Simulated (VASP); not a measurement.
Al16N15O (a cell with a defect), 32 atoms in the cell. The cell holds a defect, 32 atoms: a = 6.260 Å, b = 6.260 Å, c = 10.035 Å, α = 90.00°, β = 90.00°, γ = 120.00°. 

```yaml
Program: VASP 6.6.1
Task: single point
Functional: PBE
Potentials_or_basis: VASP PAW PBE potentials, release 64 (Al, N, O)
Cutoff: 520 eV
k_mesh: 1 × 1 × 1, shifted
Occupations: gaussian, width 0.01 eV
Spin: no spin polarisation
Dipole_correction: no
Charge: -1
Further_INCAR_settings: LREAL = Auto; ALGO = Normal; EDIFF = 1e-07; NBANDS = 86; NELECT = 130.0
```

Potentials or basis: VASP PAW PBE potentials, release 64 (Al, N, O).

Launch:

```sh
$ cat potpaw_PBE.64/Al/POTCAR potpaw_PBE.64/N/POTCAR potpaw_PBE.64/O/POTCAR > POTCAR
$ mpirun -np 1 vasp_std > vasp.out
```

Hardware: 1 thread of Intel(R) Xeon(R) Platinum 8559C (Emerald Rapids) (shared host).

**Question.** How long does it take, and how much memory?

**Answer.** Wall time 5.9 min on 1 thread of Intel(R) Xeon(R) Platinum 8559C (Emerald Rapids), with other jobs on the host, peak memory 0.47 GiB. Counts: scf iterations 17, k points 6.
